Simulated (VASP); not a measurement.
# Si2Mo (P2_1/m) in VASP: single point with PBEsol

Aim: the single point of Si2Mo with PBEsol.

Program: VASP 6.6.1. These are calculated values, not measurements. Logs are shortened: lines on timing, memory, paths and dates and some standing lists are left out, and cuts for length are marked.

## 1. The cell of the first run

It takes space group P2_1/m (No. 11, monoclinic). The conventional cell has a = 3.190 Å, b = 3.190 Å, c = 15.695 Å, α = 90.00°, β = 94.66°, γ = 90.00°. Within 2.8 Å of Si (site symmetry m) lie 3 Si at 2.10 to 2.58 Å and 4 Mo at 2.60 Å. Si (site symmetry m) has 9 Si at 2.58 to 3.19 Å and 5 Mo at 2.60 to 2.62 Å within 3.4 Å. Within 3.4 Å of Si (site symmetry m) lie 9 Si at 2.58 to 3.19 Å and 5 Mo at 2.60 to 2.62 Å. Si (site symmetry m) has 9 Si at 2.58 to 3.19 Å and 5 Mo at 2.60 to 2.62 Å within 3.4 Å. Mo (site symmetry m) has 10 Si at 2.60 to 2.62 Å and 4 Mo at 3.19 Å within 3.4 Å. Within 3.4 Å of Mo (site symmetry m) lie 11 Si at 2.60 to 3.25 Å and 4 Mo at 3.19 Å.

## 2. Single point, PBEsol (the part above a cut slid along it)

File INCAR:

```
PREC = Accurate ; ENCUT = 520
EDIFF = 1E-7 ; ISMEAR = 0
SIGMA = 0.15 ; LREAL = F
LASPH = T ; NELM = 80
ALGO = Fast ; ISIF = 2
LWAVE = F ; LCHARG = F
GGA = PS ; NBANDS = 56
```

File KPOINTS:

```
Automatic mesh
0
Gamma
  15 15 3
```

File POSCAR:

```
Si2Mo
1.0
   -3.1900701689      0.0000000000      0.0000000000
    0.0000000000     -3.1900701689      0.0000000000
   -1.2760280676      0.0000000000     15.6427680287
Si Mo
8 4
Direct
   -0.0170119330      0.0000000000      0.0425298324
    0.1829880670      0.5000000000      0.7925298324
   -0.2170119330      0.0000000000      0.5425298324
    0.3829880670      0.5000000000      0.2925298324
   -0.0829880670      0.0000000000      0.2074701676
    0.1170119330      0.5000000000      0.9574701676
   -0.2829880670      0.0000000000      0.7074701676
    0.3170119330      0.5000000000      0.4574701676
    0.2500000000      0.5000000000      0.6250000000
    0.8500000000      1.0000000000      0.3750000000
    0.4500000000      0.5000000000      0.1250000000
    0.6500000000      1.0000000000      0.8750000000
```

Potentials or basis: VASP PAW PBE potentials, release 64 (Si, Mo_sv).

Launch:

```console
$ cat potpaw_PBE.64/Si/POTCAR potpaw_PBE.64/Mo_sv/POTCAR > POTCAR
$ mpirun -np 1 vasp_std > vasp.out
```

OUTCAR:

```text
PREC = Accurate
   ENCUT = 520
   EDIFF = 1E-7
   ISMEAR = 0
   LREAL = F
   LASPH = T
   NELM = 80
   ISIF = 2
   GGA = PS

 ion  position               nearest neighbor table
   1  0.983  0.000  0.043-   6 2.10   6 2.10   5 2.58  11 2.60  11 2.60  11 2.60  11 2.60  12 2.91
                            12 3.25
   2  0.183  0.500  0.793-   6 2.58  12 2.60  12 2.60  12 2.60  12 2.60   7 2.62   7 2.62   7 2.62
                             7 2.62   9 2.62
   3  0.783  0.000  0.543-   7 2.58   9 2.60   9 2.60   9 2.60   9 2.60   8 2.62   8 2.62   8 2.62
                             8 2.62  10 2.62
   4  0.383  0.500  0.293-   8 2.58  10 2.60  10 2.60  10 2.60  10 2.60   5 2.62   5 2.62   5 2.62
                             5 2.62  11 2.62
   5  0.917  0.000  0.207-   1 2.58  11 2.60  11 2.60  11 2.60  11 2.60   4 2.62   4 2.62   4 2.62
                             4 2.62  10 2.62
   6  0.117  0.500  0.957-   1 2.10   1 2.10   2 2.58  12 2.60  12 2.60  12 2.60  12 2.60  11 2.91
                            11 3.25
   7  0.717  0.000  0.707-   3 2.58   9 2.60   9 2.60   9 2.60   9 2.60   2 2.62   2 2.62   2 2.62
                             2 2.62  12 2.62
   8  0.317  0.500  0.457-   4 2.58  10 2.60  10 2.60  10 2.60  10 2.60   3 2.62   3 2.62   3 2.62
                             3 2.62   9 2.62
   9  0.250  0.500  0.625-   3 2.60   3 2.60   7 2.60   7 2.60   3 2.60   7 2.60   3 2.60   7 2.60
                             2 2.62   8 2.62
  10  0.850  0.000  0.375-   4 2.60   4 2.60   8 2.60   8 2.60   4 2.60   8 2.60   4 2.60   8 2.60
                             5 2.62   3 2.62
  11  0.450  0.500  0.125-   1 2.60   1 2.60   5 2.60   5 2.60   5 2.60   5 2.60   1 2.60   1 2.60
                             4 2.62   6 2.91   6 3.25
  12  0.650  0.000  0.875-   2 2.60   2 2.60   6 2.60   6 2.60   2 2.60   6 2.60   2 2.60   6 2.60
                             7 2.62   1 2.91   1 3.25

  LATTYP: Found a simple monoclinic cell.
 ALAT       =     3.1900701689
 B/A-ratio  =     1.0000000000
 C/A-ratio  =     4.9198687325
 COS(beta)  =    -0.0813029822

  Lattice vectors:

 A1 = (  -3.1900701689,   0.0000000000,   0.0000000000)
 A2 = (   0.0000000000,   3.1900701689,   0.0000000000)
 A3 = (   1.2760280676,   0.0000000000, -15.6427680287)

Analysis of symmetry for initial positions (statically):
=====================================================================
 Subroutine PRICEL returns:
 Original cell was already a primitive cell.

 Routine SETGRP: Setting up the symmetry group for a
 simple monoclinic supercell.

 Subroutine GETGRP returns: Found  4 space group operations
 (whereof  2 operations were pure point group operations)
 out of a pool of  4 trial point group operations.

The static configuration has the point symmetry C_1h.
 The point group associated with its full space group is C_2h.

Analysis of symmetry for dynamics (positions and initial velocities):
=====================================================================
 Subroutine PRICEL returns:
 Original cell was already a primitive cell.

 Routine SETGRP: Setting up the symmetry group for a
 simple monoclinic supercell.

 Subroutine GETGRP returns: Found  4 space group operations
 (whereof  2 operations were pure point group operations)
 out of a pool of  4 trial point group operations.

The dynamic configuration has the point symmetry C_1h.
 The point group associated with its full space group is C_2h.

 Subroutine INISYM returns: Found  4 space group operations
 (whereof  2 operations are pure point group operations),
 and found     1 'primitive' translations

----------------------------------------------------------------------------------------

                                     Primitive cell

  volume of cell :     159.1894

  direct lattice vectors                    reciprocal lattice vectors
    -3.190070169  0.000000000  0.000000000    -0.313472729  0.000000000 -0.025570922
     0.000000000 -3.190070169  0.000000000     0.000000000 -0.313472729  0.000000000
    -1.276028068  0.000000000 15.642768029     0.000000000  0.000000000  0.063927305

  length of vectors
     3.190070169  3.190070169 15.694726478     0.314513948  0.313472729  0.063927305

  position of ions in fractional coordinates (direct lattice)
     0.982988067  0.000000000  0.042529832
     0.182988067  0.500000000  0.792529832
     0.782988067  0.000000000  0.542529832
     0.382988067  0.500000000  0.292529832
[... 26 lines left out ...]
 KPOINTS: Automatic mesh

Automatic generation of k-mesh.
 Grid dimensions read from file:
 generate k-points for:   15   15    3

 Generating k-lattice:

  Cartesian coordinates                     Fractional coordinates (reciprocal lattice)
    -0.020898182  0.000000000 -0.001704728     0.066666667  0.000000000  0.000000000
     0.000000000 -0.020898182  0.000000000     0.000000000  0.066666667  0.000000000
     0.000000000  0.000000000  0.021309102     0.000000000  0.000000000  0.333333333

  Length of vectors
     0.020967597  0.020898182  0.021309102

  Shift w.r.t. Gamma in fractional coordinates (k-lattice)
     0.000000000  0.000000000  0.000000000

 Subroutine IBZKPT returns following result:
 ===========================================

 Found    184 irreducible k-points:

 Following reciprocal coordinates:
            Coordinates               Weight
  0.000000  0.000000  0.000000      1.000000
  0.066667  0.000000 -0.000000      2.000000
  0.133333  0.000000 -0.000000      2.000000
  0.200000  0.000000  0.000000      2.000000
  0.266667  0.000000 -0.000000      2.000000
  0.333333  0.000000 -0.000000      2.000000
[... 16 lines left out ...]
  0.400000  0.133333  0.000000      4.000000
  0.466667  0.133333  0.000000      4.000000
 [... further k-points ...]
   k-points           NKPTS =    184   k-points in BZ     NKDIM =    184   number of bands    NBANDS=     56
   number of dos      NEDOS =    301   number of ions     NIONS =     12
   total plane-waves  NPLWV =  69120
   dimension x,y,z NGX =    24 NGY =   24 NGZ =  120
   dimension x,y,z NGXF=    48 NGYF=   48 NGZF=  240
   ions per type =               8   4
   NGX,Y,Z   is equivalent  to a cutoff of  12.51, 12.51, 12.71 a.u.
   NGXF,Y,Z  is equivalent  to a cutoff of  25.01, 25.01, 25.42 a.u.
 SYSTEM =  unknown system
   PREC   = accura    normal or accurate (medium, high low for compatibility)
   ISTART =      0    job   : 0-new  1-cont  2-samecut
   ICHARG =      2    charge: 1-file 2-atom 10-const
   ISPIN  =      1    spin polarized calculation?
   LNONCOLLINEAR =      F non collinear calculations
   LSORBIT =      F    spin-orbit coupling
   LASPH  =      T    aspherical Exc in radial PAW
   ENCUT  =  520.0 eV  38.22 Ry    6.18 a.u.   5.93  5.93 29.18*2*pi/ulx,y,z
   NELM   =     80;   NELMIN=  2; NELMDL= -5     # of ELM steps
   EDIFF  = 0.1E-06   stopping-criterion for ELM
   LREAL  =      F    real-space projection
   EDIFFG = 0.1E-05   stopping-criterion for IOM
   NSW    =      0    number of steps for IOM
   IBRION =     -1    ionic relax: 0-MD 1-quasi-New 2-CG
   NFREE  =      0    steps in history (QN), initial steepest desc. (CG)
   ISIF   =      2    stress and relaxation
   ISYM   =      2    0-nonsym 1-usesym 2-fastsym
   POTIM  = 0.5000    time-step for ionic-motion
   TEBEG  =    0.0;   TEEND  =   0.0 temperature during run
   PSTRESS=    0.0 pullay stress
   NELECT =      88.0000    total number of electrons
   NUPDOWN=      -1.0000    fix difference up-down
   EMIN   =  10.00;   EMAX   =-10.00  energy-range for DOS
   EFERMI =   0.00;   METHOD = LEGACY
   ISMEAR =     0;   SIGMA  =   0.15  broadening in eV -4-tet -1-fermi 0-gaus
   EFERMI_NEDOS =   21; number of points for ismear=-14 and -15
   IALGO  =     68    algorithm
   IMIX   =      4    mixing-type and parameters
     AMIX     =   0.40;   BMIX     =  1.00
     AMIX_MAG =   1.60;   BMIX_MAG =  1.00
  volume/ion in A,a.u.               =      13.27        89.52
  Fermi-wavevector in a.u.,A,eV,Ry     =   1.343583  2.539003 24.561429  1.805214
  Thomas-Fermi vector in A             =   2.471645
   LORBIT       =      0    0 simple, 1 ext, 2 COOP (PROOUT), +10 PAW based schemes
   GGA     = PS    functional components
   LHFCALC =     F    Hartree Fock is set to
   AEXX    =    0.0000 exact exchange contribution
   IVDW    =     0    specifies the selected vdW correction
   LEPSILON=     F    determine dielectric tensor
   LRPA    =     F    only Hartree local field effects (RPA)
 non-spin polarized calculation
 RMM-DIIS sequential band-by-band and
 Gauss-broadening in eV      SIGMA  =   0.15
  energy-cutoff  :      520.00
  volume of cell :      159.19
 maximum number of plane-waves:      4331
   NGX = 11   NGY = 11   NGZ = 59

 number of electron      88.0000007 magnetization

 Free energy of the ion-electron system (eV)
  ---------------------------------------------------
  ext. energy  EPLUGINS =         0.00000000
  ---------------------------------------------------
  free energy    TOTEN  =       -97.34127782 eV

  energy without entropy =      -97.31553042  energy(sigma->0) =      -97.32840412

 E-fermi :  12.2345     XC(G=0): -12.5463

 val. band max:       12.2283776533   @ k =   0.3333   0.4000   0.3333
 cond. band min:      12.2429362961   @ k =   0.0667   0.1333  -0.0000
 fundamental gap:      0.0145586429
 Fermi energy:        12.2344749732

 k-point     1 :       0.0000    0.0000    0.0000
  band No.  band energies     occupation
      1     -48.2997      2.00000
      2     -48.2993      2.00000
      3     -48.2603      2.00000
      4     -48.2600      2.00000
      5     -22.5196      2.00000
      6     -22.5074      2.00000
[... 1405 lines left out ...]
     55      15.9117      0.00000
     56      16.0604      0.00000

 [... further k-points ...]
[... 5 lines left out ...]
  --------------------------------------------------------------------------------------
  -------------------------------------------------------------------------------------
  Total        0.4341699      9.8180395      6.8362154      0.0000000      0.0000000      5.2801071
  in kB        4.3697460     98.8146368     68.8037709      0.0000000      0.0000000     53.1421640
  external PRESSURE =      57.3293845 kB  Pullay stress =       0.0000000 kB

 VOLUME and BASIS-vectors are now :
 -----------------------------------------------------------------------------
  energy-cutoff  :      520.00
  volume of cell :      159.19
      direct lattice vectors                 reciprocal lattice vectors
    -3.190070169  0.000000000  0.000000000    -0.313472729  0.000000000 -0.025570922
     0.000000000 -3.190070169  0.000000000     0.000000000 -0.313472729  0.000000000
    -1.276028068  0.000000000 15.642768029     0.000000000  0.000000000  0.063927305

 POSITION                                       TOTAL-FORCE (eV/Angst)
 -----------------------------------------------------------------------------------
     -3.19007      0.00000      0.66528         1.229976      0.000000      4.343672
     -1.59504     -1.59504     12.39736        -0.003240      0.000000     -0.037129
     -3.19007      0.00000      8.48667         0.006271      0.000000     -0.053658
     -1.59504     -1.59504      4.57598         0.001887      0.000000     -0.278356
     -3.19007      0.00000      3.24541         0.003240      0.000000      0.037129
     -1.59504     -1.59504     14.97748        -1.229976      0.000000     -4.343672
     -3.19007      0.00000     11.06679        -0.001887      0.000000      0.278356
     -1.59504     -1.59504      7.15610        -0.006271      0.000000      0.053658
     -1.59504     -1.59504      9.77673         0.048583      0.000000      0.022141
     -3.19007      0.00000      5.86604        -0.048583      0.000000     -0.022141
     -1.59504     -1.59504      1.95535         1.081832      0.000000      0.518680
     -3.19007      0.00000     13.68742        -1.081832      0.000000     -0.518680
 -----------------------------------------------------------------------------------
    total drift:                               -0.000001     -0.000000      0.000003

  FREE ENERGIE OF THE ION-ELECTRON SYSTEM (eV)
  ---------------------------------------------------
  free  energy   TOTEN  =       -97.3412778194 eV

  energy  without entropy=      -97.3155304195  energy(sigma->0) =      -97.32840412
```

Wall time 44 min (1 thread of Oxide Virtual Turin-like, shared host); peak memory 1.1 GiB.

Results:

```
Free energy            : -97.3413 eV
Pressure               : 5.7 GPa
Largest force          : 4.514 eV/Å
Band gap on the k mesh : zero (bands 44 and 45 overlap by 0.79 eV)
```

Forces on the atoms (eV/Å):
```
Si   1.230  0.000  4.344
Si  -0.003  0.000 -0.037
Si   0.006  0.000 -0.054
Si   0.002  0.000 -0.278
Si   0.003  0.000  0.037
Si  -1.230  0.000 -4.344
Si  -0.002  0.000  0.278
Si  -0.006  0.000  0.054
Mo   0.049  0.000  0.022
Mo  -0.049  0.000 -0.022
Mo   1.082  0.000  0.519
Mo  -1.082  0.000 -0.519
```

Stress tensor (GPa, compression positive):
```
0.44 0.00 5.31
0.00 9.88 0.00
5.31 0.00 6.88
```

Caveat: the cell differs from its parent crystal (the part above a cut slid along it); the stress differs along the axes, from 0 to 10 GPa; the PAW data sets were made with another functional, which shifts forces and pressure a little.
